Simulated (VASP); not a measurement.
# KTaO3 (Pm-3m) in VASP: notebook

The runs below take KTaO3 through single point, with HSE06.

All numbers are computed with VASP 6.6.1; they aren't measurements. Logs are shortened: lines on timing, memory, paths and dates and some standing lists are left out, and cuts for length are marked.

### Step 1. The cell of the first run

Symmetry: Pm-3m, No. 221, cubic system. Conventional cell: a = 3.870 Å, b = 3.870 Å, c = 3.870 Å, α = 90.00°, β = 90.00°, γ = 90.00°. Within 3.6 Å of K (site symmetry m-3m) lie 12 O at 2.74 Å and 8 Ta at 3.35 Å. Within 2.6 Å of Ta (site symmetry m-3m) lie 6 O at 1.94 Å. O (site symmetry 4/mmm) has 2 Ta at 1.94 Å within 2.6 Å.

### Step 2. Single point, HSE06 (strain -3.0%)

Contents of POSCAR:

```
KTaO3
1.0
    3.8704271699      0.0000000000      0.0000000000
    0.0000000000      3.8704271699      0.0000000000
    0.0000000000      0.0000000000      3.8704271699
K Ta O
1 1 3
Direct
    0.0000000000      0.0000000000      0.0000000000
    0.5000000000      0.5000000000      0.5000000000
    0.5000000000      0.5000000000      0.0000000000
    0.5000000000      0.0000000000      0.5000000000
    0.0000000000      0.5000000000      0.5000000000
```

Contents of INCAR.step1:

```
SYSTEM = KTaO3
PREC = Accurate ; ENCUT = 520
EDIFF = 1E-5 ; ISMEAR = 0
SIGMA = 0.01 ; LREAL = .FALSE.
LASPH = .TRUE. ; NELM = 80
ALGO = Normal ; ISIF = 2
LWAVE = .TRUE. ; LCHARG = .FALSE.
NBANDS = 27 ; GGA = PE
```

Contents of INCAR.step2:

```
SYSTEM = KTaO3
PREC = Accurate ; ENCUT = 520
EDIFF = 1E-6 ; ISMEAR = 0
SIGMA = 0.01 ; LREAL = .FALSE.
LASPH = .TRUE. ; NELM = 80
ALGO = Normal ; ISIF = 2
LWAVE = .FALSE. ; LCHARG = .FALSE.
GGA = PE ; LHFCALC = .TRUE.
HFSCREEN = 0.2079 ; PRECFOCK = Fast
NBANDS = 27 ; ISTART = 1
```

Contents of KPOINTS:

```
regular mesh
0
G
  4 4 4
  0 0 0
```

Potentials or basis: VASP PAW PBE potentials, release 64 (K_sv, Ta_pv, O).

Command:

```
cat potpaw_PBE.64/K_sv/POTCAR potpaw_PBE.64/Ta_pv/POTCAR potpaw_PBE.64/O/POTCAR > POTCAR
cp INCAR.step1 INCAR
mpirun -np 1 vasp_std > vasp.out
cp INCAR.step2 INCAR
mpirun -np 1 vasp_std > vasp.out
```

OUTCAR:

```text
SYSTEM = KTaO3
   PREC = Accurate
   ENCUT = 520
   EDIFF = 1E-6
   ISMEAR = 0
   LREAL = .FALSE.
   LASPH = .TRUE.
   NELM = 80
   ISIF = 2
   GGA = PE
   LHFCALC = .TRUE.
   HFSCREEN = 0.2079
   PRECFOCK = Fast
   ISTART = 1

 ion  position               nearest neighbor table
   1  0.000  0.000  0.000-   3 2.74   4 2.74   5 2.74   4 2.74   5 2.74   3 2.74   5 2.74   5 2.74
                             3 2.74   4 2.74   4 2.74   3 2.74   2 3.35   2 3.35   2 3.35   2 3.35
   2  0.500  0.500  0.500-   3 1.94   4 1.94   5 1.94   3 1.94   4 1.94   5 1.94   1 3.35   1 3.35
                             1 3.35   1 3.35   1 3.35   1 3.35   1 3.35   1 3.35
   3  0.500  0.500  0.000-   2 1.94   2 1.94   1 2.74   1 2.74   1 2.74   1 2.74
   4  0.500  0.000  0.500-   2 1.94   2 1.94   1 2.74   1 2.74   1 2.74   1 2.74
   5  0.000  0.500  0.500-   2 1.94   2 1.94   1 2.74   1 2.74   1 2.74   1 2.74

  LATTYP: Found a simple cubic cell.
 ALAT       =     3.8704271699

  Lattice vectors:

 A1 = (   3.8704271699,   0.0000000000,   0.0000000000)
 A2 = (   0.0000000000,   3.8704271699,   0.0000000000)
 A3 = (   0.0000000000,   0.0000000000,   3.8704271699)

Analysis of symmetry for initial positions (statically):
=====================================================================
 Subroutine PRICEL returns:
 Original cell was already a primitive cell.

 Routine SETGRP: Setting up the symmetry group for a
 simple cubic supercell.

 Subroutine GETGRP returns: Found 48 space group operations
 (whereof 48 operations were pure point group operations)
 out of a pool of 48 trial point group operations.

The static configuration has the point symmetry O_h .

Analysis of symmetry for dynamics (positions and initial velocities):
=====================================================================
 Subroutine PRICEL returns:
 Original cell was already a primitive cell.

 Routine SETGRP: Setting up the symmetry group for a
 simple cubic supercell.

 Subroutine GETGRP returns: Found 48 space group operations
 (whereof 48 operations were pure point group operations)
 out of a pool of 48 trial point group operations.

The dynamic configuration has the point symmetry O_h .

 Subroutine INISYM returns: Found 48 space group operations
 (whereof 48 operations are pure point group operations),
 and found     1 'primitive' translations

----------------------------------------------------------------------------------------

                                     Primitive cell

  volume of cell :      57.9798

  direct lattice vectors                    reciprocal lattice vectors
     3.870427170  0.000000000  0.000000000     0.258369414  0.000000000  0.000000000
     0.000000000  3.870427170  0.000000000     0.000000000  0.258369414  0.000000000
     0.000000000  0.000000000  3.870427170     0.000000000  0.000000000  0.258369414

  length of vectors
     3.870427170  3.870427170  3.870427170     0.258369414  0.258369414  0.258369414

  position of ions in fractional coordinates (direct lattice)
     0.000000000  0.000000000  0.000000000
     0.500000000  0.500000000  0.500000000
     0.500000000  0.500000000  0.000000000
     0.500000000  0.000000000  0.500000000
     0.000000000  0.500000000  0.500000000

  ion indices of the primitive-cell ions
   primitive index   ion index
                 1           1
                 2           2
                 3           3
                 4           4
                 5           5

----------------------------------------------------------------------------------------

 KPOINTS: regular mesh

Automatic generation of k-mesh.
 Grid dimensions read from file:
 generate k-points for:    4    4    4

 Generating k-lattice:

  Cartesian coordinates                     Fractional coordinates (reciprocal lattice)
     0.064592354  0.000000000  0.000000000     0.250000000  0.000000000  0.000000000
     0.000000000  0.064592354  0.000000000     0.000000000  0.250000000  0.000000000
     0.000000000  0.000000000  0.064592354     0.000000000  0.000000000  0.250000000

  Length of vectors
     0.064592354  0.064592354  0.064592354

  Shift w.r.t. Gamma in fractional coordinates (k-lattice)
     0.000000000  0.000000000  0.000000000

 Subroutine IBZKPT returns following result:
 ===========================================

 Found     10 irreducible k-points:

 Following reciprocal coordinates:
            Coordinates               Weight
  0.000000  0.000000  0.000000      1.000000
  0.250000  0.000000  0.000000      6.000000
  0.500000  0.000000  0.000000      3.000000
  0.250000  0.250000  0.000000     12.000000
  0.500000  0.250000  0.000000     12.000000
  0.500000  0.500000  0.000000      3.000000
  0.250000  0.250000  0.250000      8.000000
  0.500000  0.250000  0.250000     12.000000
  0.500000  0.500000  0.250000      6.000000
  0.500000  0.500000  0.500000      1.000000
   k-points           NKPTS =     10   k-points in BZ     NKDIM =     64   number of bands    NBANDS=     27
   number of dos      NEDOS =    301   number of ions     NIONS =      5
   total plane-waves  NPLWV =  27000
   dimension x,y,z NGX =    30 NGY =   30 NGZ =   30
   dimension x,y,z NGXF=    60 NGYF=   60 NGZF=   60
   ions per type =               1   1   3
   NGX,Y,Z   is equivalent  to a cutoff of  12.89, 12.89, 12.89 a.u.
   NGXF,Y,Z  is equivalent  to a cutoff of  25.77, 25.77, 25.77 a.u.
 SYSTEM =  KTaO3
   PREC   = accura    normal or accurate (medium, high low for compatibility)
   ISTART =      1    job   : 0-new  1-cont  2-samecut
   ICHARG =      0    charge: 1-file 2-atom 10-const
   ISPIN  =      1    spin polarized calculation?
   LNONCOLLINEAR =      F non collinear calculations
   LSORBIT =      F    spin-orbit coupling
   LASPH  =      T    aspherical Exc in radial PAW
   ENCUT  =  520.0 eV  38.22 Ry    6.18 a.u.   7.20  7.20  7.20*2*pi/ulx,y,z
   NELM   =     80;   NELMIN=  2; NELMDL=  0     # of ELM steps
   EDIFF  = 0.1E-05   stopping-criterion for ELM
   LREAL  =      F    real-space projection
   EDIFFG = 0.1E-04   stopping-criterion for IOM
   NSW    =      0    number of steps for IOM
   IBRION =     -1    ionic relax: 0-MD 1-quasi-New 2-CG
   NFREE  =      0    steps in history (QN), initial steepest desc. (CG)
   ISIF   =      2    stress and relaxation
   ISYM   =      3    0-nonsym 1-usesym 2-fastsym
   POTIM  = 0.5000    time-step for ionic-motion
   TEBEG  =    0.0;   TEEND  =   0.0 temperature during run
   PSTRESS=    0.0 pullay stress
   NELECT =      38.0000    total number of electrons
   NUPDOWN=      -1.0000    fix difference up-down
   EMIN   =  10.00;   EMAX   =-10.00  energy-range for DOS
   EFERMI =   0.00;   METHOD = LEGACY
   ISMEAR =     0;   SIGMA  =   0.01  broadening in eV -4-tet -1-fermi 0-gaus
   EFERMI_NEDOS =   21; number of points for ismear=-14 and -15
   IALGO  =     38    algorithm
   IMIX   =      1    mixing-type and parameters
     AMIX     =   0.40;   BMIX     =  1.00
     AMIX_MAG =   1.60;   BMIX_MAG =  1.00
  volume/ion in A,a.u.               =      11.60        78.25
  Fermi-wavevector in a.u.,A,eV,Ry     =   1.422036  2.687258 27.513500  2.022185
  Thomas-Fermi vector in A             =   2.542782
   LORBIT       =      0    0 simple, 1 ext, 2 COOP (PROOUT), +10 PAW based schemes
   GGA     = PE    functional components
   LHFCALC =     T    Hartree Fock is set to
   PRECFOCK=fast      Normal, Fast or Accurate (Low or Medium for compatibility)
   ENCUT4O =  -1.0   cutoff for four orbital integrals eV
   NKREDX  =     1    reduce k-point grid by
   NKREDY  =     1    reduce k-point grid by
   NKREDZ  =     1    reduce k-point grid by
   AEXX    =    0.2500 exact exchange contribution
   HFSCREEN=    0.2079 screening length (either q_TF or 0.3 A-1)
   HFSCREENC=   0.2079 screening length for correlation (either q_TF or 0.3 A-1)
   ENCUTFOCK=  -1.0 apply spherical cutoff to Coloumb kernel
   IVDW    =     0    specifies the selected vdW correction
   LEPSILON=     F    determine dielectric tensor
   LRPA    =     F    only Hartree local field effects (RPA)
 non-spin polarized calculation
 Gauss-broadening in eV      SIGMA  =   0.01
  energy-cutoff  :      520.00
  volume of cell :       57.98
 maximum number of plane-waves:      1596
 NGX is ok and might be reduce to    30

 number of electron      38.0000025 magnetization

 Free energy of the ion-electron system (eV)
  ---------------------------------------------------
  ext. energy  EPLUGINS =         0.00000000
  ---------------------------------------------------
  free energy    TOTEN  =       -48.98776826 eV

  energy without entropy =      -48.98776826  energy(sigma->0) =      -48.98776826

 E-fermi :   1.4147     XC(G=0):  -9.3065

 val. band max:        1.3272495865   @ k =   0.5000   0.5000   0.5000
 cond. band min:       5.0430859749   @ k =   0.0000   0.0000   0.0000
 fundamental gap:      3.7158363884
 Fermi energy:         1.4147041781

 k-point     1 :       0.0000    0.0000    0.0000
  band No.  band energies     occupation
      1     -34.2992      2.00000
      2     -34.2992      2.00000
      3     -34.2992      2.00000
      4     -27.8500      2.00000
      5     -18.2239      2.00000
      6     -17.4757      2.00000
[... 19 lines left out ...]
     26      11.1479      0.00000
     27      11.1479      0.00000

 k-point     2 :       0.2500    0.0000    0.0000
  band No.  band energies     occupation
      1     -34.3839      2.00000
      2     -34.2943      2.00000
      3     -34.2943      2.00000
      4     -27.8242      2.00000
      5     -18.1295      2.00000
      6     -17.4599      2.00000
[... 19 lines left out ...]
     26      12.0126      0.00000
     27      13.1100      0.00000

 k-point     3 :       0.5000    0.0000    0.0000
  band No.  band energies     occupation
      1     -34.4666      2.00000
      2     -34.2894      2.00000
      3     -34.2894      2.00000
      4     -27.7987      2.00000
      5     -18.1590      2.00000
      6     -17.4441      2.00000
[... 19 lines left out ...]
     26      12.9630      0.00000
     27      13.9261      0.00000

 k-point     4 :       0.2500    0.2500    0.0000
  band No.  band energies     occupation
      1     -34.3792      2.00000
      2     -34.3775      2.00000
      3     -34.2893      2.00000
      4     -27.8064      2.00000
      5     -17.9057      2.00000
      6     -17.0256      2.00000
[... 19 lines left out ...]
     26      12.9172      0.00000
     27      14.5444      0.00000

 k-point     5 :       0.5000    0.2500    0.0000
  band No.  band energies     occupation
      1     -34.4604      2.00000
      2     -34.3729      2.00000
      3     -34.2844      2.00000
      4     -27.7887      2.00000
      5     -17.8560      2.00000
      6     -16.9725      2.00000
[... 19 lines left out ...]
     26      13.8324      0.00000
     27      14.6878      0.00000

 k-point     6 :       0.5000    0.5000    0.0000
  band No.  band energies     occupation
      1     -34.4543      2.00000
      2     -34.4543      2.00000
      3     -34.2796      2.00000
      4     -27.7787      2.00000
      5     -17.7278      2.00000
      6     -16.1845      2.00000
[... 19 lines left out ...]
     26      15.7803      0.00000
     27      15.7807      0.00000

 k-point     7 :       0.2500    0.2500    0.2500
  band No.  band energies     occupation
      1     -34.3743      2.00000
      2     -34.3725      2.00000
      3     -34.3725      2.00000
      4     -27.7919      2.00000
      5     -17.3683      2.00000
      6     -16.8482      2.00000
[... 19 lines left out ...]
     26      14.3401      0.00000
     27      14.3405      0.00000

 k-point     8 :       0.5000    0.2500    0.2500
  band No.  band energies     occupation
      1     -34.4548      2.00000
      2     -34.3681      2.00000
      3     -34.3674      2.00000
      4     -27.7775      2.00000
      5     -17.2245      2.00000
      6     -16.8157      2.00000
[... 19 lines left out ...]
     26      14.2382      0.00000
     27      14.5057      0.00000

 k-point     9 :       0.5000    0.5000    0.2500
  band No.  band energies     occupation
      1     -34.4491      2.00000
      2     -34.4491      2.00000
      3     -34.3627      2.00000
      4     -27.7663      2.00000
      5     -16.9758      2.00000
      6     -16.1286      2.00000
[... 19 lines left out ...]
     26      14.7904      0.00000
     27      15.2962      0.00000

 k-point    10 :       0.5000    0.5000    0.5000
  band No.  band energies     occupation
      1     -34.4438      2.00000
      2     -34.4438      2.00000
      3     -34.4438      2.00000
      4     -27.7538      2.00000
      5     -16.0702      2.00000
      6     -16.0702      2.00000
[... 19 lines left out ...]
     26      14.4929      0.00000
     27      16.0112      0.00000

------------------------ aborting loop because EDIFF is reached ----------------------------------------

  FORCE on cell =-STRESS in cart. coord.  units (eV):
  Direction    XX          YY          ZZ          XY          YZ          ZX
  --------------------------------------------------------------------------------------
  -------------------------------------------------------------------------------------
  Total        8.4715966      8.4715966      8.4715966      0.0000000     -0.0000000      0.0000000
  in kB      234.0987801    234.0987801    234.0987801      0.0000000     -0.0000000      0.0000000
  external PRESSURE =     234.0987801 kB  Pullay stress =       0.0000000 kB

 VOLUME and BASIS-vectors are now :
 -----------------------------------------------------------------------------
  energy-cutoff  :      520.00
  volume of cell :       57.98
      direct lattice vectors                 reciprocal lattice vectors
     3.870427170  0.000000000  0.000000000     0.258369414  0.000000000  0.000000000
     0.000000000  3.870427170  0.000000000     0.000000000  0.258369414  0.000000000
     0.000000000  0.000000000  3.870427170     0.000000000  0.000000000  0.258369414

 POSITION                                       TOTAL-FORCE (eV/Angst)
 -----------------------------------------------------------------------------------
      0.00000      0.00000      0.00000         0.000000      0.000000      0.000000
      1.93521      1.93521      1.93521         0.000000      0.000000      0.000000
      1.93521      1.93521      0.00000         0.000000      0.000000      0.000000
      1.93521      0.00000      1.93521         0.000000      0.000000      0.000000
      0.00000      1.93521      1.93521         0.000000      0.000000      0.000000
 -----------------------------------------------------------------------------------
    total drift:                                0.000001      0.000002     -0.000001

  FREE ENERGIE OF THE ION-ELECTRON SYSTEM (eV)
  ---------------------------------------------------
  free  energy   TOTEN  =       -48.9877682644 eV

  energy  without entropy=      -48.9877682644  energy(sigma->0) =      -48.98776826
```

It took 6.5 min on 1 thread of AMD EPYC 9R45 (Zen 5), shared host; peak memory 0.26 GiB.

What came out:

| Property | Result |
| --- | --- |
| Free energy | -48.9878 eV |
| Pressure | 23.4 GPa |
| Band gap on the k mesh | 3.72 eV (least direct gap 4.32 eV) |

Caveat: the cell differs from its parent crystal (strain -3.0%); the cell stands under pressure; the PAW data sets were made with another functional, which shifts forces and pressure a little; spin-orbit coupling is left out, which moves the levels of the heavy elements.

[end of part 1 of 2]
